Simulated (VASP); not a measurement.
Runs of VASP 6.6.1 on CoPtO2. The structure is that of space group R-3m (No. 166), or close to it. The cells are those of the table. 

| cell | gap on the mesh (eV) | pressure (GPa) | largest force (eV/Å) |
| --- | --- | --- | --- |
| a = 6.193 Å, angles 26.6°, 4 atoms | none | 0.1 | 0.02 |
| a = 6.145 Å, angles 26.4°, 4 atoms | none | (b) | 0.02 |
| a = 6.240 Å, angles 26.9°, 4 atoms | none | -8.0 | 0.02 |
| a = 6.217 Å, angles 26.8°, 4 atoms | none | -4.2 | 0.02 |
| a = 6.169 Å, angles 26.5°, 4 atoms | none | (a) | 0.02 |

Alike in all rows: task single point; level PBE; potentials or basis VASP PAW PBE potentials, release 64 (Co, Pt, O); no spin polarisation; k mesh 14 × 14 × 14; cutoff (eV) 520; smearing gaussian 0.05 eV.

Q: Fill in the values left out.

A: (a) 4.8; (b) 10.3.

Caveats: spin-orbit coupling is left out, which moves the levels of the heavy elements; an odd number of electrons without spin polarisation forces a metal; a magnetic or distorted state may lie lower; the run has no spin polarisation; semilocal functionals often make such compounds metallic where correlation or magnetic order opens a gap, which also shifts bond lengths; the cell stands under pressure (at least some runs); the cell stands under tension (at least some runs).

A k mesh can miss the band edges, and the runs leave out spin-orbit coupling on Pt.

A gap of «none» marks levels without a gap at the run's occupations.

Run times: 5 timed runs behind this (PBE single point; inputs of 4 atoms) needed 8.5 to 9.9 min of wall time each (median 9.5 min), on one MPI rank of Intel Xeon 6975P-C (Granite Rapids). Launch command: `mpirun -np 1 vasp_std > vasp.out`. The hosts were shared with other jobs.
